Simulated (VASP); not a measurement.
Crystal: KTaO3.

```
CELL_PARAMETERS angstrom
3.99013 0.00000 0.00000
0.00000 3.99013 0.00000
0.00000 0.00000 3.99013
ATOMIC_POSITIONS crystal
K 0.50000 0.50000 0.50000
Ta 0.00000 0.00000 0.00000
O 0.50000 0.00000 0.00000
O 0.00000 0.50000 0.00000
O 0.00000 0.00000 0.50000
```

Base run:

```yaml
Program: VASP 6.6.1
Functional: PBEsol
Potentials_or_basis: VASP PAW PBE potentials, release 64 (K_sv, Ta_pv, O)
Cutoff: 600 eV
k_mesh: 4 × 4 × 4
Occupations: fermi-dirac, width 0.5 eV
Spin: no spin polarisation
```

Its results: band gap on the k mesh 2.18 eV (least direct gap 2.79 eV); pressure 0.6 GPa.

**Question.** After a change of settings the same cell gave: band gap on the k mesh 2.06 eV (least direct gap 2.69 eV); pressure -0.1 GPa. Which change was it?
A. k mesh from 4 × 4 × 4 to 3 × 3 × 3; occupations from fermi-dirac, width 0.5 eV to gaussian, width 0.01 eV
B. occupations from fermi-dirac, width 0.5 eV to gaussian, width 0.01 eV
C. functional from PBEsol to r2SCAN; cutoff from 600 eV to 660 eV; occupations from fermi-dirac, width 0.5 eV to gaussian, width 0.01 eV

**Answer.** B.

Caveats: the PAW data sets were made with another functional, which shifts forces and pressure a little; spin-orbit coupling is left out, which moves the levels of the heavy elements; so wide a smearing shifts energies and pressures (at least some runs).

Wall-clock times with 5 atoms in the input: PBEsol single point (5 runs), 16 to 34 s each; r2SCAN single point, 2.6 min. They ran on one MPI rank of Intel Xeon 8259CL. Launch command: `mpirun -np 1 vasp_std > vasp.out`. The times give a sense of scale, and aren't a controlled comparison. The hosts were shared, so the times are rough.
